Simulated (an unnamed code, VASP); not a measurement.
# GaP2: VASP beside the unnamed code

```
Ga P
1.0
     4.65792    0.00000    0.00000
     0.00000    4.65792    0.00000
     0.00000    0.00000    2.17599
Ga P
1 2
Direct
  0.00000 0.00000 0.00000
  0.00000 0.50000 0.00000
  0.50000 0.00000 0.00000
```

Alike in both runs: task relaxation of cell and atoms; functional PBE; k mesh 4 × 4 × 8; occupations gaussian, width 0.1 eV; no spin polarisation.

|  | VASP | unnamed code |
| --- | --- | --- |
| version | VASP 6.6.1 | unnamed code |
| potentials or method | VASP PAW PBE potentials, release 64 (Ga_d, P), cutoff 600 eV | scalar-relativistic, plane waves, PAW |
| valence electrons in the cell | 23 | 23 |

```csv
,VASP,unnamed code,unnamed code less VASP
"gap on the k mesh at the Fermi level, each at its own relaxed structure (eV)",none,none,-
relaxed volume (Å³/atom),20.65,20.54,-0.101
relaxed length of the cell vector where the two differ most in proportion (Å),5.139,5.129,-0.0104
```

A gap of «none» marks a metal or a gap that the smearing closes.

The k mesh is coarse, so the values compare programs but aren't converged. Noted on VASP's run: the volume moved by over 15 %.

Cost of the runs:

- unnamed code: 10 s of wall time on 1 thread of an Arm Neoverse V1, started by `dft run input.yaml --threads 1 --pin off --max-ram 2560MiB --backend cpu --events-out ev --progress --plain --runs-dir out`.

Each run was timed once on a shared host, so it is rough. The unnamed code's time covers its whole relaxation, of 5 steps. The unnamed code was a development build.
